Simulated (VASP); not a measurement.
# ZnB4 (Im-3m) in VASP: notebook

Runs on ZnB4. Level: PBE. Tasks: relaxation of cell and atoms, single point.

All numbers are computed with VASP 6.6.1; they aren't measurements. Logs are shortened: lines on timing, memory, paths and dates and some standing lists are left out, and cuts for length are marked.

## Step 1: The cell of the first run

It takes space group Im-3m (No. 229, cubic). Conventional cell: a = 4.706 Å, b = 4.706 Å, c = 4.706 Å, α = 90.00°, β = 90.00°, γ = 90.00°. Zn (site symmetry m-3m) has 8 B at 2.04 Å within 2.7 Å. B (site symmetry -3m) has 2 Zn at 2.04 Å and 6 B at 2.35 Å within 2.7 Å.

The cell was generated, and may not be a known phase.

## Step 2: Relaxation of cell and atoms, PBE

Contents of INCAR:

```
SYSTEM = ZnB4
PREC = Accurate
ENCUT = 500
EDIFF = 1E-7
ISMEAR = 0
SIGMA = 0.1
LREAL = .False.
LASPH = .True.
NELM = 120
ALGO = Normal
ISIF = 3
LWAVE = .False.
LCHARG = .False.
GGA = PE
IBRION = 2
NSW = 90
EDIFFG = -0.04
GGA_COMPAT = .False.
NELMIN = 4
```

Contents of KPOINTS:

```
Automatic mesh
0
Gamma
  6 6 6
  0 0 0
```

Contents of POSCAR:

```
ZnB4
1.0
   -2.3531262000      2.3531262000      2.3531262000
    2.3531262000     -2.3531262000      2.3531262000
    2.3531262000      2.3531262000     -2.3531262000
Zn B
1 4
Direct
    0.0000000000      0.0000000000      0.0000000000
    0.5000000000      0.5000000000      0.5000000000
    0.0000000000      0.0000000000      0.5000000000
    0.0000000000      0.5000000000      0.0000000000
    0.5000000000      0.0000000000      0.0000000000
```

Potentials or basis: VASP PAW PBE potentials, release 64 (Zn, B).

Run with:

```sh
$ cat potpaw_PBE.64/Zn/POTCAR potpaw_PBE.64/B/POTCAR > POTCAR
$ mpirun -np 1 vasp_std > vasp.out
```

OUTCAR:

```text
SYSTEM = ZnB4
   PREC = Accurate
   ENCUT = 500
   EDIFF = 1E-7
   ISMEAR = 0
   LREAL = .False.
   LASPH = .True.
   NELM = 120
   ISIF = 3
   GGA = PE
   IBRION = 2
   NSW = 90
   EDIFFG = -0.04
   NELMIN = 4

 ion  position               nearest neighbor table
   1  0.000  0.000  0.000-   2 2.04   3 2.04   4 2.04   5 2.04   3 2.04   4 2.04   5 2.04   2 2.04

   2  0.500  0.500  0.500-   1 2.04   1 2.04
   3  0.000  0.000  0.500-   1 2.04   1 2.04
   4  0.000  0.500  0.000-   1 2.04   1 2.04
   5  0.500  0.000  0.000-   1 2.04   1 2.04

  LATTYP: Found a body centered cubic cell.
 ALAT       =     4.7062524000

  Lattice vectors:

 A1 = (  -2.3531262000,   2.3531262000,   2.3531262000)
 A2 = (   2.3531262000,  -2.3531262000,   2.3531262000)
 A3 = (   2.3531262000,   2.3531262000,  -2.3531262000)

Analysis of symmetry for initial positions (statically):
=====================================================================
 Subroutine PRICEL returns:
 Original cell was already a primitive cell.

 Routine SETGRP: Setting up the symmetry group for a
 body centered cubic supercell.

 Subroutine GETGRP returns: Found 48 space group operations
 (whereof 48 operations were pure point group operations)
 out of a pool of 48 trial point group operations.

The static configuration has the point symmetry O_h .

Analysis of symmetry for dynamics (positions and initial velocities):
=====================================================================
 Subroutine PRICEL returns:
 Original cell was already a primitive cell.

 Routine SETGRP: Setting up the symmetry group for a
 body centered cubic supercell.

 Subroutine GETGRP returns: Found 48 space group operations
 (whereof 48 operations were pure point group operations)
 out of a pool of 48 trial point group operations.

The dynamic configuration has the point symmetry O_h .

 Subroutine INISYM returns: Found 48 space group operations
 (whereof 48 operations are pure point group operations),
 and found     1 'primitive' translations

----------------------------------------------------------------------------------------

                                     Primitive cell

  volume of cell :      52.1189

  direct lattice vectors                    reciprocal lattice vectors
    -2.353126200  2.353126200  2.353126200     0.000000000  0.212483291  0.212483291
     2.353126200 -2.353126200  2.353126200     0.212483291  0.000000000  0.212483291
     2.353126200  2.353126200 -2.353126200     0.212483291  0.212483291  0.000000000

  length of vectors
     4.075734135  4.075734135  4.075734135     0.300496752  0.300496752  0.300496752

  position of ions in fractional coordinates (direct lattice)
     0.000000000  0.000000000  0.000000000
     0.500000000  0.500000000  0.500000000
     0.000000000  0.000000000  0.500000000
     0.000000000  0.500000000  0.000000000
     0.500000000  0.000000000  0.000000000

  ion indices of the primitive-cell ions
   primitive index   ion index
                 1           1
                 2           2
                 3           3
                 4           4
                 5           5

----------------------------------------------------------------------------------------

 KPOINTS: Automatic mesh

Automatic generation of k-mesh.
 Grid dimensions read from file:
 generate k-points for:    6    6    6

 Generating k-lattice:

  Cartesian coordinates                     Fractional coordinates (reciprocal lattice)
     0.000000000  0.035413882  0.035413882     0.166666667  0.000000000  0.000000000
     0.035413882  0.000000000  0.035413882     0.000000000  0.166666667  0.000000000
     0.035413882  0.035413882  0.000000000     0.000000000  0.000000000  0.166666667

  Length of vectors
     0.050082792  0.050082792  0.050082792

  Shift w.r.t. Gamma in fractional coordinates (k-lattice)
     0.000000000  0.000000000  0.000000000

 Subroutine IBZKPT returns following result:
 ===========================================

 Found     16 irreducible k-points:

 Following reciprocal coordinates:
            Coordinates               Weight
  0.000000  0.000000  0.000000      1.000000
  0.166667  0.000000  0.000000     12.000000
  0.333333  0.000000  0.000000     12.000000
  0.500000  0.000000  0.000000      6.000000
  0.166667  0.166667  0.000000     24.000000
  0.333333  0.166667  0.000000     48.000000
[... 8 lines left out ...]
  0.500000  0.500000  0.333333     12.000000
  0.500000  0.500000  0.500000      1.000000
   k-points           NKPTS =     16   k-points in BZ     NKDIM =     16   number of bands    NBANDS=     16
   number of dos      NEDOS =    301   number of ions     NIONS =      5
   total plane-waves  NPLWV =  27000
   dimension x,y,z NGX =    30 NGY =   30 NGZ =   30
   dimension x,y,z NGXF=    60 NGYF=   60 NGZF=   60
   ions per type =               1   4
   NGX,Y,Z   is equivalent  to a cutoff of  12.24, 12.24, 12.24 a.u.
   NGXF,Y,Z  is equivalent  to a cutoff of  24.47, 24.47, 24.47 a.u.
 SYSTEM =  ZnB4
   PREC   = accura    normal or accurate (medium, high low for compatibility)
   ISTART =      0    job   : 0-new  1-cont  2-samecut
   ICHARG =      2    charge: 1-file 2-atom 10-const
   ISPIN  =      1    spin polarized calculation?
   LNONCOLLINEAR =      F non collinear calculations
   LSORBIT =      F    spin-orbit coupling
   LASPH  =      T    aspherical Exc in radial PAW
   ENCUT  =  500.0 eV  36.75 Ry    6.06 a.u.   7.43  7.43  7.43*2*pi/ulx,y,z
   NELM   =    120;   NELMIN=  4; NELMDL= -5     # of ELM steps
   EDIFF  = 0.1E-06   stopping-criterion for ELM
   LREAL  =      F    real-space projection
   EDIFFG = -.4E-01   stopping-criterion for IOM
   NSW    =     90    number of steps for IOM
   IBRION =      2    ionic relax: 0-MD 1-quasi-New 2-CG
   NFREE  =      1    steps in history (QN), initial steepest desc. (CG)
   ISIF   =      3    stress and relaxation
   ISYM   =      2    0-nonsym 1-usesym 2-fastsym
   POTIM  = 0.5000    time-step for ionic-motion
   TEBEG  =    0.0;   TEEND  =   0.0 temperature during run
   PSTRESS=    0.0 pullay stress
   NELECT =      24.0000    total number of electrons
   NUPDOWN=      -1.0000    fix difference up-down
   EMIN   =  10.00;   EMAX   =-10.00  energy-range for DOS
   EFERMI =   0.00;   METHOD = LEGACY
   ISMEAR =     0;   SIGMA  =   0.10  broadening in eV -4-tet -1-fermi 0-gaus
   EFERMI_NEDOS =   21; number of points for ismear=-14 and -15
   IALGO  =     38    algorithm
   IMIX   =      4    mixing-type and parameters
     AMIX     =   0.40;   BMIX     =  1.00
     AMIX_MAG =   1.60;   BMIX_MAG =  1.00
  volume/ion in A,a.u.               =      10.42        70.34
  Fermi-wavevector in a.u.,A,eV,Ry     =   1.264193  2.388978 21.744611  1.598184
  Thomas-Fermi vector in A             =   2.397511
   LORBIT       =      0    0 simple, 1 ext, 2 COOP (PROOUT), +10 PAW based schemes
   GGA     = PE    functional components
   LHFCALC =     F    Hartree Fock is set to
   AEXX    =    0.0000 exact exchange contribution
   IVDW    =     0    specifies the selected vdW correction
   LEPSILON=     F    determine dielectric tensor
   LRPA    =     F    only Hartree local field effects (RPA)
 conjugate gradient relaxation of ions
 non-spin polarized calculation
 Gauss-broadening in eV      SIGMA  =   0.10
  energy-cutoff  :      500.00
  volume of cell :       52.12
 maximum number of plane-waves:      1345
 NGX is ok and might be reduce to    30

--------------------------------------- Ionic step        1  -------------------------------------------

 number of electron      24.0000024 magnetization

 Free energy of the ion-electron system (eV)
  ---------------------------------------------------
  ext. energy  EPLUGINS =         0.00000000
  ---------------------------------------------------
  free energy    TOTEN  =       -18.72795825 eV

  energy without entropy =      -18.72087091  energy(sigma->0) =      -18.72441458

------------------------ aborting loop because EDIFF is reached ----------------------------------------

  FORCE on cell =-STRESS in cart. coord.  units (eV):
  Direction    XX          YY          ZZ          XY          YZ          ZX
  --------------------------------------------------------------------------------------
  -------------------------------------------------------------------------------------
  Total       -3.3783775     -3.3783775     -3.3783775      0.0000000      0.0000000     -0.0000000
  in kB     -103.8539708   -103.8539708   -103.8539708      0.0000000      0.0000000     -0.0000000
  external PRESSURE =    -103.8539708 kB  Pullay stress =       0.0000000 kB

 VOLUME and BASIS-vectors are now :
 -----------------------------------------------------------------------------
  energy-cutoff  :      500.00
  volume of cell :       52.12
      direct lattice vectors                 reciprocal lattice vectors
    -2.353126200  2.353126200  2.353126200     0.000000000  0.212483291  0.212483291
     2.353126200 -2.353126200  2.353126200     0.212483291  0.000000000  0.212483291
     2.353126200  2.353126200 -2.353126200     0.212483291  0.212483291  0.000000000
[... 40 lines left out ...]
 POSITION                                       TOTAL-FORCE (eV/Angst)
 -----------------------------------------------------------------------------------
      2.27642      2.27642      2.27642         0.000000     -0.000000     -0.000000
      1.13821      1.13821      1.13821        -0.000000      0.000000      0.000000
     -1.13821      3.41463      1.13821        -0.000000      0.000000      0.000000
      3.41463      1.13821     -1.13821        -0.000000      0.000000     -0.000000
      1.13821      3.41463     -1.13821        -0.000000      0.000000      0.000000
 -----------------------------------------------------------------------------------
    total drift:                                0.000000      0.000000     -0.000000

  FREE ENERGIE OF THE ION-ELECTRON SYSTEM (eV)
  ---------------------------------------------------
  free  energy   TOTEN  =       -18.8723244615 eV

  energy  without entropy=      -18.8654578055  energy(sigma->0) =      -18.86889113

--------------------------------------- Ionic step        3  -------------------------------------------

 number of electron      23.9999979 magnetization

 Free energy of the ion-electron system (eV)
  ---------------------------------------------------
  ext. energy  EPLUGINS =         0.00000000
  ---------------------------------------------------
  free energy    TOTEN  =       -18.87696365 eV

  energy without entropy =      -18.86961046  energy(sigma->0) =      -18.87328706

 E-fermi :   4.8078     XC(G=0): -11.4764

 val. band max:        4.7789998514   @ k =   0.1667   0.1667   0.1667
 cond. band min:       4.8413013082   @ k =   0.5000   0.5000   0.3333
 fundamental gap:      0.0623014569
 Fermi energy:         4.8078311685

 k-point     1 :       0.0000    0.0000    0.0000
  band No.  band energies     occupation
      1      -8.9397      2.00000
      2      -5.1350      2.00000
      3      -5.1350      2.00000
      4      -5.1350      2.00000
      5      -4.4203      2.00000
      6      -4.4203      2.00000
[... 8 lines left out ...]
     15       4.3493      2.00000
     16       8.8610      0.00000
[... 305 lines left out ...]
 POSITION                                       TOTAL-FORCE (eV/Angst)
 -----------------------------------------------------------------------------------
      0.00000      0.00000      0.00000         0.000000      0.000000      0.000000
      1.14360      1.14360      1.14360        -0.000000     -0.000000     -0.000000
      1.14360      1.14360     -1.14360         0.000000     -0.000000     -0.000000
      1.14360     -1.14360      1.14360        -0.000000      0.000000     -0.000000
     -1.14360      1.14360      1.14360         0.000000     -0.000000      0.000000
 -----------------------------------------------------------------------------------
    total drift:                               -0.000000      0.000000     -0.000000

  FREE ENERGIE OF THE ION-ELECTRON SYSTEM (eV)
  ---------------------------------------------------
  free  energy   TOTEN  =       -18.8769636463 eV

  energy  without entropy=      -18.8696104641  energy(sigma->0) =      -18.87328706

 reached required accuracy - stopping structural energy minimisation
```

It used 43 s of CPU time on 1 thread of Intel Xeon 8481C, on a shared host.

Results:

* Free energy: -18.8770 eV
* Relaxed volume: 9.57 Å³/atom
* Relaxed cell: a = 3.962 Å, b = 3.962 Å, c = 3.962 Å, α = 109.47°, β = 109.47°, γ = 109.47°
* Space group after relaxing (to 0.1 Å): Im-3m (No. 229)
* Energy gained by relaxing: 29.8 meV/atom
* Ionic steps: 3
* Pressure after relaxing: 0.0 GPa
* Band gap on the k mesh: zero (bands 12 and 13 overlap by 2.49 eV)

Step by step:
| step | energy change (eV) | largest force (eV/Å) | pressure (GPa) | volume (Å³) |
| --- | --- | --- | --- | --- |
| 1 | 0.0000 | 0.0000 | -10.39 | 52.12 |
| 2 | -0.1444 | 0.0000 | 2.19 | 47.19 |
| 3 | -0.1490 | 0.0000 | 0.05 | 47.86 |

Final structure:
```
Zn B
1.0
    -2.28720    2.28720    2.28720
     2.28720   -2.28720    2.28720
     2.28720    2.28720   -2.28720
Zn B
1 4
Direct
  0.00000 0.00000 0.00000
  0.50000 0.50000 0.50000
  0.00000 0.00000 0.50000
  0.00000 0.50000 0.00000
  0.50000 0.00000 0.00000
```

Levels at points of the mesh, in eV from the Fermi level:
| k point | band 9 | band 10 | band 11 | band 12 | band 13 | band 14 | band 15 | band 16 |
| --- | --- | --- | --- | --- | --- | --- | --- | --- |
| (0.00, 0.00, 0.00) | -4.40 | -2.01 | -2.01 | -2.01 | -0.46 | -0.46 | -0.46 | 4.05 |
| (0.50, 0.00, 0.00) | -4.49 | -3.25 | -3.13 | -0.18 | 1.38 | 3.00 | 3.18 | 3.92 |
| (0.50, 0.50, 0.50) | -7.96 | -4.85 | -4.85 | 1.41 | 1.41 | 1.41 | 4.71 | 9.02 |

## Step 3: Single point, PBE

This run uses another cell than the first one, of 9.56 Å³/atom.

Contents of INCAR:

```
SYSTEM = ZnB4
PREC     = Accurate       ! precision mode
ENCUT    = 500            ! plane-wave cutoff, eV
EDIFF    = 1E-6           ! SCF threshold, eV
ISMEAR   = 0              ! smearing method
SIGMA    = 0.1            ! smearing width, eV
LREAL    = .FALSE.        ! projectors in reciprocal space
LASPH    = .TRUE.         ! aspherical terms in the spheres
NELM     = 120            ! most SCF steps
ALGO     = Normal         ! electronic algorithm
ISIF     = 2              ! what is computed and relaxed
LWAVE    = .FALSE.        ! write WAVECAR
LCHARG   = .TRUE.         ! write CHGCAR
GGA      = PE             ! functional
LELF     = .TRUE.         ! ELF
LVHAR    = .TRUE.       
NBANDS   = 20             ! bands
GGA_COMPAT= .FALSE.
```

Contents of KPOINTS:

```
Automatic mesh
0
G
  6 6 6
  0 0 0
```

POSCAR: that of step 2 with these lines changed.

```diff
@@ -2,5 +2,5 @@
 1.0
-   -2.3531262000      2.3531262000      2.3531262000
-    2.3531262000     -2.3531262000      2.3531262000
-    2.3531262000      2.3531262000     -2.3531262000
+   -2.2861162750      2.2861162750      2.2861162750
+    2.2861162750     -2.2861162750      2.2861162750
+    2.2861162750      2.2861162750     -2.2861162750
 Zn B
```

Potentials or basis: VASP PAW PBE potentials, release 64 (Zn, B).

Run with:

```sh
$ cat potpaw_PBE.64/Zn/POTCAR potpaw_PBE.64/B/POTCAR > POTCAR
$ mpirun -np 1 vasp_std > vasp.out
```

Wall time 10 s (1 thread of Intel Xeon 8481C, shared host); peak memory 0.17 GiB.

The run converged. Its results:

- Free energy: -18.8754 eV
- Pressure: 0.1 GPa
- Band gap on the k mesh: zero (bands 12 and 13 overlap by 2.50 eV)

Levels at points of the mesh, in eV from the Fermi level:
```csv
k point,band 8,band 9,band 10,band 11,band 12,band 13,band 14,band 15,band 16,band 17
"(0.00, 0.00, 0.00)",-4.40,-4.40,-2.01,-2.01,-2.01,-0.45,-0.45,-0.45,4.06,6.56
"(0.50, 0.00, 0.00)",-5.94,-4.50,-3.25,-3.13,-0.18,1.38,3.01,3.18,3.92,4.11
"(0.50, 0.50, 0.50)",-7.96,-7.96,-4.85,-4.85,1.41,1.41,1.41,4.73,9.03,9.03
```

The gap in the log of VASP goes by the Fermi energy; the results here count the filled bands.